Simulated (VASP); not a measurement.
# Si (Cmm2) in VASP: single point with PBE

Aim: the single point of Si with PBE.

All numbers are computed with VASP 6.6.1; they aren't measurements. Logs are shortened: lines on timing, memory, paths and dates and some standing lists are left out, and cuts for length are marked.

## Step 1: The cell of the first run

It takes space group Cmm2 (No. 35, orthorhombic). The conventional cell has a = 7.735 Å, b = 7.735 Å, c = 5.470 Å, α = 90.00°, β = 90.00°, γ = 90.00°. Within 3.0 Å of Si (site symmetry mm2) lie 4 Si at 2.31 to 2.44 Å. Within 3.1 Å of Si (site symmetry 2) lie 4 Si at 2.37 Å. Si (site symmetry mm2) has 4 Si at 2.37 Å within 3.1 Å. Within 3.0 Å of Si (site symmetry m) lie 4 Si at 2.31 to 2.37 Å. Within 3.1 Å of Si (site symmetry m) lie 4 Si at 2.37 to 2.44 Å.

## Step 2: Single point, PBE (atom 1 (Si) moved +0.113 Å along Cartesian [0 1 0])

Input file INCAR:

```
SYSTEM = Si
ALGO     = Normal         ! electronic algorithm
EDIFF    = 1E-6           ! SCF threshold, eV
ENCUT    = 520            ! plane-wave cutoff, eV
GGA      = PE             ! functional
ISIF     = 2              ! what is computed and relaxed
ISMEAR   = 0              ! smearing method
LASPH    = .TRUE.         ! aspherical terms in the spheres
LCHARG   = .TRUE.         ! write CHGCAR
LELF     = .TRUE.         ! ELF
LREAL    = .FALSE.        ! projectors in reciprocal space
LVHAR    = .TRUE.       
LWAVE    = .FALSE.        ! write WAVECAR
NBANDS   = 26             ! bands
NELM     = 80             ! most SCF steps
PREC     = Accurate       ! precision mode
SIGMA    = 0.05           ! smearing width, eV
```

Input file KPOINTS:

```
k-points
0
G
  6 6 6
  0 0 0
```

Input file POSCAR:

```
Si
1.0
    5.4697623842      0.0000000000      0.0000000000
    0.0000000000     -5.4697623842      0.0000000000
    0.0000000000      0.0000000000     -5.4697623842
Si
8
Direct
    0.5000000000     -0.0205676211      0.0000000000
    0.0000000000      0.5000000000      0.0000000000
    0.0000000000      0.0000000000      0.5000000000
    0.5000000000      0.5000000000      0.5000000000
    0.7500000000      0.7500000000      0.7500000000
    0.2500000000      0.2500000000      0.7500000000
    0.2500000000      0.7500000000      0.2500000000
    0.7500000000      0.2500000000      0.2500000000
```

Potentials or basis: VASP PAW PBE potentials, release 64 (Si).

Command:

```
$ cat potpaw_PBE.64/Si/POTCAR > POTCAR
$ mpirun -np 1 vasp_std > vasp.out
```

OUTCAR:

```text
SYSTEM = Si
   EDIFF = 1E-6
   ENCUT = 520
   GGA = PE
   ISIF = 2
   ISMEAR = 0
   LASPH = .TRUE.
   LREAL = .FALSE.
   NELM = 80
   PREC = Accurate

 ion  position               nearest neighbor table
   1  0.500  0.979  0.000-   5 2.31   7 2.31   6 2.44   8 2.44
   2  0.000  0.500  0.000-   5 2.37   6 2.37   7 2.37   8 2.37
   3  0.000  0.000  0.500-   5 2.37   6 2.37   7 2.37   8 2.37
   4  0.500  0.500  0.500-   5 2.37   6 2.37   7 2.37   8 2.37
   5  0.750  0.750  0.750-   1 2.31   2 2.37   3 2.37   4 2.37
   6  0.250  0.250  0.750-   2 2.37   3 2.37   4 2.37   1 2.44
   7  0.250  0.750  0.250-   1 2.31   2 2.37   3 2.37   4 2.37
   8  0.750  0.250  0.250-   2 2.37   3 2.37   4 2.37   1 2.44

  LATTYP: Found a simple cubic cell.
 ALAT       =     5.4697623842

  Lattice vectors:

 A1 = (   5.4697623842,   0.0000000000,   0.0000000000)
 A2 = (   0.0000000000,  -5.4697623842,   0.0000000000)
 A3 = (   0.0000000000,   0.0000000000,  -5.4697623842)

Analysis of symmetry for initial positions (statically):
=====================================================================
 Subroutine PRICEL returns:
 Original cell was already a primitive cell.

 Routine SETGRP: Setting up the symmetry group for a
 simple cubic supercell.

 Subroutine GETGRP returns: Found  4 space group operations
 (whereof  2 operations were pure point group operations)
 out of a pool of 48 trial point group operations.

The static configuration has the point symmetry C_2 .
 The point group associated with its full space group is C_2v.

Analysis of symmetry for dynamics (positions and initial velocities):
=====================================================================
 Subroutine PRICEL returns:
 Original cell was already a primitive cell.

 Routine SETGRP: Setting up the symmetry group for a
 simple cubic supercell.

 Subroutine GETGRP returns: Found  4 space group operations
 (whereof  2 operations were pure point group operations)
 out of a pool of 48 trial point group operations.

The dynamic configuration has the point symmetry C_2 .
 The point group associated with its full space group is C_2v.

 Subroutine INISYM returns: Found  4 space group operations
 (whereof  2 operations are pure point group operations),
 and found     1 'primitive' translations

----------------------------------------------------------------------------------------

[... 109 lines left out ...]
   NFREE  =      0    steps in history (QN), initial steepest desc. (CG)
   ISIF   =      2    stress and relaxation
   ISYM   =      2    0-nonsym 1-usesym 2-fastsym
   POTIM  = 0.5000    time-step for ionic-motion
   TEBEG  =    0.0;   TEEND  =   0.0 temperature during run
   PSTRESS=    0.0 pullay stress
   NELECT =      32.0000    total number of electrons
   NUPDOWN=      -1.0000    fix difference up-down
   EMIN   =  10.00;   EMAX   =-10.00  energy-range for DOS
   EFERMI =   0.00;   METHOD = LEGACY
   ISMEAR =     0;   SIGMA  =   0.05  broadening in eV -4-tet -1-fermi 0-gaus
   EFERMI_NEDOS =   21; number of points for ismear=-14 and -15
   IALGO  =     38    algorithm
   IMIX   =      4    mixing-type and parameters
     AMIX     =   0.40;   BMIX     =  1.00
     AMIX_MAG =   1.60;   BMIX_MAG =  1.00
  volume/ion in A,a.u.               =      20.46       138.04
  Fermi-wavevector in a.u.,A,eV,Ry     =   0.950218  1.795651 12.284882  0.902913
  Thomas-Fermi vector in A             =   2.078574
   LORBIT       =      0    0 simple, 1 ext, 2 COOP (PROOUT), +10 PAW based schemes
   GGA     = PE    functional components
   LHFCALC =     F    Hartree Fock is set to
   AEXX    =    0.0000 exact exchange contribution
   IVDW    =     0    specifies the selected vdW correction
   LEPSILON=     F    determine dielectric tensor
   LRPA    =     F    only Hartree local field effects (RPA)
 non-spin polarized calculation
 Gauss-broadening in eV      SIGMA  =   0.05
  energy-cutoff  :      520.00
  volume of cell :      163.65
 maximum number of plane-waves:      4436
 NGX is ok and might be reduce to    42

 number of electron      31.9999994 magnetization

 Free energy of the ion-electron system (eV)
  ---------------------------------------------------
  ext. energy  EPLUGINS =         0.00000000
  ---------------------------------------------------
  free energy    TOTEN  =       -43.31639199 eV

  energy without entropy =      -43.31639199  energy(sigma->0) =      -43.31639199

 E-fermi :   5.9621     XC(G=0):  -9.3255

 val. band max:        5.7456947092   @ k =   0.0000   0.0000   0.0000
 cond. band min:       6.2062577151   @ k =   0.0000   0.1667   0.0000
 fundamental gap:      0.4605630060
 Fermi energy:         5.9621419969

 k-point     1 :       0.0000    0.0000    0.0000
  band No.  band energies     occupation
      1      -6.2077      2.00000
      2      -2.3136      2.00000
      3      -2.2294      2.00000
      4      -2.1370      2.00000
      5      -2.1362      2.00000
      6      -2.0513      2.00000
[... 685 lines left out ...]
     25      10.5859      0.00000
     26      10.6763      0.00000

 [... further k-points ...]

------------------------ aborting loop because EDIFF is reached ----------------------------------------

  FORCE on cell =-STRESS in cart. coord.  units (eV):
  Direction    XX          YY          ZZ          XY          YZ          ZX
  --------------------------------------------------------------------------------------
  -------------------------------------------------------------------------------------
  Total        0.1418653     -0.0857626      0.1418653      0.0000000      0.0000000      1.0241540
  in kB        1.3889332     -0.8396595      1.3889332      0.0000000      0.0000000     10.0269878
  external PRESSURE =       0.6460690 kB  Pullay stress =       0.0000000 kB

 VOLUME and BASIS-vectors are now :
 -----------------------------------------------------------------------------
  energy-cutoff  :      520.00
  volume of cell :      163.65
      direct lattice vectors                 reciprocal lattice vectors
     5.469762384  0.000000000  0.000000000     0.182823298  0.000000000  0.000000000
     0.000000000 -5.469762384  0.000000000     0.000000000 -0.182823298  0.000000000
     0.000000000  0.000000000 -5.469762384     0.000000000  0.000000000 -0.182823298

 POSITION                                       TOTAL-FORCE (eV/Angst)
 -----------------------------------------------------------------------------------
      2.73488     -5.35726      0.00000         0.000000     -1.460774     -0.000000
      0.00000     -2.73488      0.00000         0.000000      0.099668     -0.000000
      0.00000      0.00000     -2.73488         0.000000     -0.191718     -0.000000
      2.73488     -2.73488     -2.73488         0.000000      0.099668     -0.000000
      4.10232     -4.10232     -4.10232         0.293723      0.381855      0.293723
      1.36744     -1.36744     -4.10232         0.222795      0.344724     -0.222795
      1.36744     -4.10232     -1.36744        -0.293723      0.381855     -0.293723
      4.10232     -1.36744     -1.36744        -0.222795      0.344724      0.222795
 -----------------------------------------------------------------------------------
    total drift:                               -0.000000     -0.000034     -0.000000

  FREE ENERGIE OF THE ION-ELECTRON SYSTEM (eV)
  ---------------------------------------------------
  free  energy   TOTEN  =       -43.3163919862 eV

  energy  without entropy=      -43.3163919862  energy(sigma->0) =      -43.31639199
```

OSZICAR:

```text
N       E                     dE             d eps       ncg     rms          rms(c)
DAV:   1     0.698178928474E+02    0.69818E+02   -0.12060E+04  2704   0.101E+03
DAV:   2    -0.385097957836E+02   -0.10833E+03   -0.99631E+02  3498   0.151E+02
DAV:   3    -0.439023359920E+02   -0.53925E+01   -0.53122E+01  3498   0.307E+01
DAV:   4    -0.439908214486E+02   -0.88485E-01   -0.88325E-01  3342   0.505E+00
DAV:   5    -0.439927884405E+02   -0.19670E-02   -0.19660E-02  3470   0.701E-01    0.952E+00
DAV:   6    -0.435253617061E+02    0.46743E+00   -0.22467E-01  3086   0.181E+00    0.581E+00
DAV:   7    -0.433108010719E+02    0.21456E+00   -0.47686E-01  3104   0.274E+00    0.339E-01
DAV:   8    -0.433152688812E+02   -0.44678E-02   -0.29981E-02  3218   0.744E-01    0.151E-01
DAV:   9    -0.433161513142E+02   -0.88243E-03   -0.14238E-03  3362   0.190E-01    0.118E-01
DAV:  10    -0.433163560088E+02   -0.20469E-03   -0.24849E-04  3120   0.673E-02    0.334E-02
DAV:  11    -0.433163902857E+02   -0.34277E-04   -0.49253E-05  3204   0.342E-02    0.106E-02
DAV:  12    -0.433163918092E+02   -0.15235E-05   -0.30318E-06  3212   0.787E-03    0.565E-03
DAV:  13    -0.433163919862E+02   -0.17701E-06   -0.44090E-07  2044   0.336E-03
   1 F= -.43316392E+02 E0= -.43316392E+02  d E =-.973094E-12
```

It took 4.3 min on 1 thread of Oxide Virtual Turin-like, shared host; peak memory 0.3 GiB.

What came out:

| Item | Value |
| --- | --- |
| Free energy | -43.3164 eV |
| Pressure | 0.1 GPa |
| Largest force | 1.461 eV/Å |
| Band gap on the k mesh | 0.46 eV |

Forces on the atoms (eV/Å):
```
Si   0.000 -1.461  0.000
Si   0.000  0.100  0.000
Si   0.000 -0.192  0.000
Si   0.000  0.100  0.000
Si   0.294  0.382  0.294
Si   0.223  0.345 -0.223
Si  -0.294  0.382 -0.294
Si  -0.223  0.345  0.223
```

Stress tensor (GPa, compression positive):
```
 0.14  0.00  1.00
 0.00 -0.08  0.00
 1.00  0.00  0.14
```

Caveat: the cell differs from its parent crystal (atom 1 (Si) moved +0.113 Å along Cartesian [0 1 0]); forces of over 1 eV/Å act on the atoms, so gaps and moduli don't describe the material at rest.
